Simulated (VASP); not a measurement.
# HgP2Se4 (I-4) in VASP: notebook, part 2 of 2

VASP 6.6.1. Earlier steps stand in the parts before.

## (4) Single point, PBEsol

The input, INCAR:

```
ALGO = Normal
EDIFF = 1E-6
ENCUT = 500
GGA = PS
GGA_COMPAT = False
ISIF = 2
ISMEAR = -1
LASPH = True
LCHARG = False
LREAL = False
LWAVE = False
NBANDS = 32
NELM = 120
PREC = Accurate
SIGMA = 0.01
```

The input, KPOINTS:

```
k-points
0
Gamma
  4 4 4
```

The input, POSCAR:

```
HgP2Se4
1.0
    0.0000000000      5.7707350000      0.0000000000
    5.7707350000      0.0000000000      0.0000000000
    2.8853670000      2.8853670000     -5.3612770000
Hg P Se
1 2 4
Direct
    0.0000000000      0.0000000000      0.0000000000
    0.5000000000      0.5000000000      0.0000000000
    0.7500000000      0.2500000000      0.5000000000
    0.4049000000      0.4092000000      0.7252000000
    0.5908000000      0.1301000000      0.2748000000
    0.8699000000      0.8656000000      0.7252000000
    0.1344000000      0.5951000000      0.2748000000
```

Potentials or basis: VASP PAW PBE potentials, release 64 (Hg, P, Se).

Command:

```console
> cat potpaw_PBE.64/Hg/POTCAR potpaw_PBE.64/P/POTCAR potpaw_PBE.64/Se/POTCAR > POTCAR
> mpirun -np 1 vasp_std > vasp.out
```

OUTCAR:

```text
EDIFF = 1E-6
   ENCUT = 500
   GGA = PS
   ISIF = 2
   ISMEAR = -1
   LASPH = True
   LREAL = False
   NELM = 120
   PREC = Accurate

 ion  position               nearest neighbor table
   1  0.000  0.000  0.000-   6 2.65   7 2.65   5 2.65   4 2.65
   2  0.500  0.500  0.000-   4 2.39   7 2.39   5 2.39   6 2.39
   3  0.750  0.250  0.500-   5 2.39   4 2.39   6 2.39   7 2.39
   4  0.405  0.409  0.725-   2 2.39   3 2.39   1 2.65
   5  0.591  0.130  0.275-   2 2.39   3 2.39   1 2.65
   6  0.870  0.866  0.725-   2 2.39   3 2.39   1 2.65
   7  0.134  0.595  0.275-   2 2.39   3 2.39   1 2.65

  LATTYP: Found a body centered tetragonal cell.
 ALAT       =     5.7707350000
 C/A-ratio  =     1.8580915603

  Lattice vectors:

 A1 = (  -2.8853670000,   2.8853680000,   5.3612770000)
 A2 = (   2.8853680000,  -2.8853670000,   5.3612770000)
 A3 = (   2.8853670000,   2.8853670000,  -5.3612770000)

Analysis of symmetry for initial positions (statically):
=====================================================================
 Subroutine PRICEL returns:
 Original cell was already a primitive cell.

 Routine SETGRP: Setting up the symmetry group for a
 body centered tetragonal supercell.

 Subroutine GETGRP returns: Found  4 space group operations
 (whereof  4 operations were pure point group operations)
 out of a pool of 16 trial point group operations.

The static configuration has the point symmetry S_4 .

Analysis of symmetry for dynamics (positions and initial velocities):
=====================================================================
 Subroutine PRICEL returns:
 Original cell was already a primitive cell.

 Routine SETGRP: Setting up the symmetry group for a
 body centered tetragonal supercell.

 Subroutine GETGRP returns: Found  4 space group operations
 (whereof  4 operations were pure point group operations)
 out of a pool of 16 trial point group operations.

The dynamic configuration has the point symmetry S_4 .

 Subroutine INISYM returns: Found  4 space group operations
 (whereof  4 operations are pure point group operations),
 and found     1 'primitive' translations

----------------------------------------------------------------------------------------

                                     Primitive cell

  volume of cell :     178.5379

  direct lattice vectors                    reciprocal lattice vectors
     0.000000000  5.770735000  0.000000000     0.000000000  0.173288151  0.093261347
     5.770735000  0.000000000  0.000000000     0.173288151  0.000000000  0.093261347
     2.885367000  2.885367000 -5.361277000     0.000000000  0.000000000 -0.186522726

  length of vectors
     5.770735000  5.770735000  6.737505215     0.196790402  0.196790402  0.186522726

  position of ions in fractional coordinates (direct lattice)
     0.000000000  0.000000000  0.000000000
     0.500000000  0.500000000  0.000000000
     0.750000000  0.250000000  0.500000000
     0.404900000  0.409200000  0.725200000
     0.590800000  0.130100000  0.274800000
     0.869900000  0.865600000  0.725200000
     0.134400000  0.595100000  0.274800000

[... 40 lines left out ...]
  0.500000  0.000000 -0.000000      4.000000
  0.250000  0.250000 -0.000000      8.000000
  0.500000  0.250000 -0.000000      8.000000
 -0.250000  0.500000 -0.000000      8.000000
 -0.250000  0.250000  0.000000      4.000000
  0.500000  0.500000 -0.000000      2.000000
  0.000000  0.000000  0.250000      2.000000
  0.500000  0.000000  0.250000      4.000000
 -0.250000  0.000000  0.250000      8.000000
  0.500000  0.500000  0.250000      2.000000
 -0.250000 -0.250000  0.250000      4.000000
  0.000000  0.000000  0.500000      1.000000
   k-points           NKPTS =     14   k-points in BZ     NKDIM =     14   number of bands    NBANDS=     32
   number of dos      NEDOS =    301   number of ions     NIONS =      7
   total plane-waves  NPLWV =  88200
   dimension x,y,z NGX =    42 NGY =   42 NGZ =   50
   dimension x,y,z NGXF=    84 NGYF=   84 NGZF=  100
   ions per type =               1   2   4
   NGX,Y,Z   is equivalent  to a cutoff of  12.10, 12.10, 12.34 a.u.
   NGXF,Y,Z  is equivalent  to a cutoff of  24.20, 24.20, 24.67 a.u.
 SYSTEM =  unknown system
   PREC   = accura    normal or accurate (medium, high low for compatibility)
   ISTART =      0    job   : 0-new  1-cont  2-samecut
   ICHARG =      2    charge: 1-file 2-atom 10-const
   ISPIN  =      1    spin polarized calculation?
   LNONCOLLINEAR =      F non collinear calculations
   LSORBIT =      F    spin-orbit coupling
   LASPH  =      T    aspherical Exc in radial PAW
   ENCUT  =  500.0 eV  36.75 Ry    6.06 a.u.  10.52 10.52 12.28*2*pi/ulx,y,z
   NELM   =    120;   NELMIN=  2; NELMDL= -5     # of ELM steps
   EDIFF  = 0.1E-05   stopping-criterion for ELM
   LREAL  =      F    real-space projection
   EDIFFG = 0.1E-04   stopping-criterion for IOM
   NSW    =      0    number of steps for IOM
   IBRION =     -1    ionic relax: 0-MD 1-quasi-New 2-CG
   NFREE  =      0    steps in history (QN), initial steepest desc. (CG)
   ISIF   =      2    stress and relaxation
   ISYM   =      2    0-nonsym 1-usesym 2-fastsym
   POTIM  = 0.5000    time-step for ionic-motion
   TEBEG  =    0.0;   TEEND  =   0.0 temperature during run
   PSTRESS=    0.0 pullay stress
   NELECT =      46.0000    total number of electrons
   NUPDOWN=      -1.0000    fix difference up-down
   EMIN   =  10.00;   EMAX   =-10.00  energy-range for DOS
   EFERMI =   0.00;   METHOD = LEGACY
   ISMEAR =    -1;   SIGMA  =   0.01  broadening in eV -4-tet -1-fermi 0-gaus
   EFERMI_NEDOS =   21; number of points for ismear=-14 and -15
   IALGO  =     38    algorithm
   IMIX   =      4    mixing-type and parameters
     AMIX     =   0.40;   BMIX     =  1.00
     AMIX_MAG =   1.60;   BMIX_MAG =  1.00
  volume/ion in A,a.u.               =      25.51       172.12
  Fermi-wavevector in a.u.,A,eV,Ry     =   1.041719  1.968564 14.764751  1.085179
  Thomas-Fermi vector in A             =   2.176352
   LORBIT       =      0    0 simple, 1 ext, 2 COOP (PROOUT), +10 PAW based schemes
   GGA     = PS    functional components
   LHFCALC =     F    Hartree Fock is set to
   AEXX    =    0.0000 exact exchange contribution
   IVDW    =     0    specifies the selected vdW correction
   LEPSILON=     F    determine dielectric tensor
   LRPA    =     F    only Hartree local field effects (RPA)
 non-spin polarized calculation
  energy-cutoff  :      500.00
  volume of cell :      178.54
 maximum number of plane-waves:      4595
   NGX = 21   NGY = 21   NGZ = 25

 number of electron      46.0000005 magnetization

 Free energy of the ion-electron system (eV)
  ---------------------------------------------------
  ext. energy  EPLUGINS =         0.00000000
  ---------------------------------------------------
  free energy    TOTEN  =       -25.59445468 eV

  energy without entropy =      -25.59304691  energy(sigma->0) =      -25.59375079

 E-fermi :   3.7206     XC(G=0):  -9.2559

 val. band max:        3.7095886173   @ k =   0.2500   0.0000  -0.0000
 cond. band min:       3.8236083645   @ k =   0.0000   0.0000   0.5000
 fundamental gap:      0.1140197472
 Fermi energy:         3.7205793321

 k-point     1 :       0.0000    0.0000    0.0000
  band No.  band energies     occupation
      1     -12.1197      2.00000
      2     -10.1126      2.00000
      3     -10.1126      2.00000
      4     -10.0273      2.00000
      5      -8.2502      2.00000
      6      -5.4045      2.00000
[... 479 lines left out ...]
     31       7.9793      0.00000
     32       8.5823      0.00000

------------------------ aborting loop because EDIFF is reached ----------------------------------------

  FORCE on cell =-STRESS in cart. coord.  units (eV):
  Direction    XX          YY          ZZ          XY          YZ          ZX
  --------------------------------------------------------------------------------------
  -------------------------------------------------------------------------------------
  Total        4.1403165      4.1403165      6.0894606      0.0000010      0.0000006      0.0000006
  in kB       37.1546881     37.1546881     54.6460656      0.0000091      0.0000051      0.0000051
  external PRESSURE =      42.9851473 kB  Pullay stress =       0.0000000 kB

 VOLUME and BASIS-vectors are now :
 -----------------------------------------------------------------------------
  energy-cutoff  :      500.00
  volume of cell :      178.54
      direct lattice vectors                 reciprocal lattice vectors
     0.000000000  5.770735000  0.000000000     0.000000000  0.173288151  0.093261347
     5.770735000  0.000000000  0.000000000     0.173288151  0.000000000  0.093261347
     2.885367000  2.885367000 -5.361277000     0.000000000  0.000000000 -0.186522726

 POSITION                                       TOTAL-FORCE (eV/Angst)
 -----------------------------------------------------------------------------------
      0.00000      0.00000      0.00000         0.000000     -0.000000     -0.000000
      2.88537      2.88537      0.00000         0.000000     -0.000000     -0.000000
      2.88537      5.77073     -2.68064         0.000000     -0.000000     -0.000000
      4.45385      4.42904     -3.88800         0.233107     -0.388890      0.338274
      1.54367      4.20225     -1.47328        -0.388890     -0.233107     -0.338274
      7.08762      7.11243     -3.88800        -0.233107      0.388890      0.338274
      4.22706      1.56849     -1.47328         0.388890      0.233107     -0.338274
 -----------------------------------------------------------------------------------
    total drift:                                0.000001      0.000002      0.000001

  FREE ENERGIE OF THE ION-ELECTRON SYSTEM (eV)
  ---------------------------------------------------
  free  energy   TOTEN  =       -25.5944546786 eV

  energy  without entropy=      -25.5930469062  energy(sigma->0) =      -25.59375079
```

Wall time 80 s (1 thread of Intel Xeon (Emerald Rapids), shared host); peak memory 0.32 GiB.

Results:

- Free energy: -25.5945 eV
- Pressure: 4.3 GPa
- Largest force: 0.566 eV/Å
- Band gap on the k mesh: zero (bands 23 and 24 overlap by 0.23 eV)

Forces in eV/Å, atoms in the order of the input:
```
Hg   0.000  0.000  0.000
P    0.000  0.000  0.000
P    0.000  0.000  0.000
Se   0.233 -0.389  0.338
Se  -0.389 -0.233 -0.338
Se  -0.233  0.389  0.338
Se   0.389  0.233 -0.338
```

Caveat: the cell stands under pressure; the PAW data sets were made with another functional, which shifts forces and pressure a little; spin-orbit coupling is left out, which moves the levels of the heavy elements.

## (5) Overview

```tsv
level	potentials or basis	smearing	gap on the mesh (eV)	pressure (GPa)	largest force (eV/Å)
LDA	VASP PAW LDA potentials, release 64 (Hg, P, Se)	fermi-dirac 0.1 eV	none	2.7	0.49
LDA	VASP PAW LDA potentials, release 64 (Hg, P, Se)	tetrahedron	none	2.8	0.54
PBEsol	VASP PAW PBE potentials, release 64 (Hg, P, Se)	fermi-dirac 0.01 eV	none	4.3	0.57
```

Alike in all rows: task single point; no spin polarisation; cell as given; k mesh 4 × 4 × 4; cutoff (eV) 500.

Caveats: spin-orbit coupling is left out, which moves the levels of the heavy elements; tetrahedron occupations give inexact forces and stress in metals (at least some runs); the cell stands under pressure (at least some runs); the PAW data sets were made with another functional, which shifts forces and pressure a little (at least some runs).

Total energies depend on the potentials used, so only differences within one code and one set of settings carry meaning.

The gap in the log of VASP goes by the Fermi energy; the results here count the filled bands.